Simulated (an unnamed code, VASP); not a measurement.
**Two plane-wave programs on Si**

Contents of INCAR:

```
ALGO = Normal
EDIFF = 1E-6
ENCUT = 500
GGA_COMPAT = F
ISIF = 2
ISMEAR = 0
LASPH = T
LCHARG = T
LELF = T
LREAL = F
LVHAR = T
LWAVE = F
NBANDS = 11
NELM = 120
PREC = Accurate
SIGMA = 0.01
```

Contents of KPOINTS:

```
k-points
0
Gamma
  10 10 10
```

Contents of POSCAR:

```
Si
1.0
    0.0000000000      2.7010435062      2.7010435062
    2.7010435062      0.0000000000      2.7010435062
    2.7010435062      2.7010435062      0.0000000000
Si
2
Direct
    0.0000000000      0.0000000000      0.0000000000
    0.2500000000      0.2500000000      0.2500000000
```

Input for the unnamed code:

```yaml
crystal:
  lattice:
    - [0.0, 2.7010435062, 2.7010435062]
    - [2.7010435062, 0.0, 2.7010435062]
    - [2.7010435062, 2.7010435062, 0.0]
  atoms:
    - { symbol: Si, position: [0.0, 0.0, 0.0] }
    - { symbol: Si, position: [0.25, 0.25, 0.25] }
basis:
  ecutwfc: 420
kpoints:
  mp_grid: { grid: [10, 10, 10] }
  band_path:
    path:
      - [0.0, 0.0, 0.0]
      - [0.0, 0.0, 0.0]
      - [0.0, 0.0, 0.0]
      - [0.0, 0.0, 0.0]
      - [0.0, 0.0, 0.0]
      - [0.0, 0.0, 0.0]
      - [0.0, 0.0, 0.0]
      - [0.0, 0.0, 0.0]
      - [0.0, 0.0, 0.0]
      - [0.0, 0.0, 0.0]
      - [0.0, 0.0, 0.0]
      - [0.0, 0.0, 0.0]
      - [0.0, 0.0, 0.0]
      - [0.0, 0.0, 0.0]
      - [0.0, 0.0, 0.0]
      - [0.0, 0.0, 0.0]
      - [0.0, 0.0, 0.0]
      - [0.0, 0.0, 0.0]
      - [0.0, 0.0, 0.0]
      - [0.0, 0.0, 0.0]
      - [0.0, 0.0, 0.0]
      - [0.0, 0.0, 0.0]
      - [0.0, 0.0, 0.0]
      - [0.0, 0.0, 0.0]
      - [0.0, 0.0, 0.0]
      - [0.0, 0.0, 0.0]
      - [0.3, 0.3, 0.0]
      - [0.3166666667, 0.3166666667, 0.0]
      - [0.3333333333, 0.3333333333, 0.0]
      - [0.35, 0.35, 0.0]
      - [0.3666666667, 0.3666666667, 0.0]
      - [0.3833333333, 0.3833333333, 0.0]
      - [0.4, 0.4, 0.0]
      - [0.4166666667, 0.4166666667, 0.0]
      - [0.4333333333, 0.4333333333, 0.0]
      - [0.45, 0.45, 0.0]
      - [0.4666666667, 0.4666666667, 0.0]
      - [0.4833333333, 0.4833333333, 0.0]
      - [0.5, 0.5, 0.0]
      - [0.5, 0.5, 0.5]
      - [0.5, 0.5, 0.5]
      - [0.5, 0.5, 0.5]
      - [0.5, 0.5, 0.5]
      - [0.5, 0.5, 0.5]
      - [0.5, 0.5, 0.5]
      - [0.5, 0.5, 0.5]
      - [0.5, 0.5, 0.5]
      - [0.5, 0.5, 0.5]
      - [0.5, 0.5, 0.5]
      - [0.5, 0.5, 0.5]
      - [0.5, 0.5, 0.5]
      - [0.5, 0.5, 0.5]
    npoints: 1
hamiltonian:
  xc: lda
scf:
  occupations: { method: fixed }
  n_extra_bands: 5
output:
  eigenvalues: true
```

Alike in both runs: task single point; functional LDA; k mesh 10 × 10 × 10; no spin polarisation.

```csv
,VASP,unnamed code
version,VASP 6.6.1,unnamed code
potentials or method,"VASP PAW LDA potentials, release 64 (Si)","scalar-relativistic, plane waves, PAW"
plane-wave cutoff (eV),500,420
occupations,"gaussian, width 0.01 eV",fixed
valence electrons in the cell,8,8
```

|  | VASP | unnamed code | unnamed code less VASP |
| --- | --- | --- | --- |
| gap on the k mesh at the Fermi level (eV) | 0.45 | 0.45 | +0.002 |
| least direct gap on the mesh (eV) | 2.53 | 2.53 | +0.002 |

LDA's correlation is that of Perdew and Zunger in VASP and of Perdew and Wang (1992) in the unnamed code.

Run times:

|  | unnamed code | VASP |
| --- | --- | --- |
| wall time | 1.1 s | not given |
| run on | 4 threads | 1 core |
| processor | Arm Neoverse N1 | Intel Xeon 8259CL |
| launch command | `dft run input.yaml --threads 4 --pin off --max-ram 8192MiB --backend cpu --events-out ev --progress --plain --runs-dir out` | `mpirun -np 1 vasp_std > vasp.out` |

Each time is that of a single run on a shared host, so it is rough. A time includes anything else that the run computed. The unnamed code was a development build.
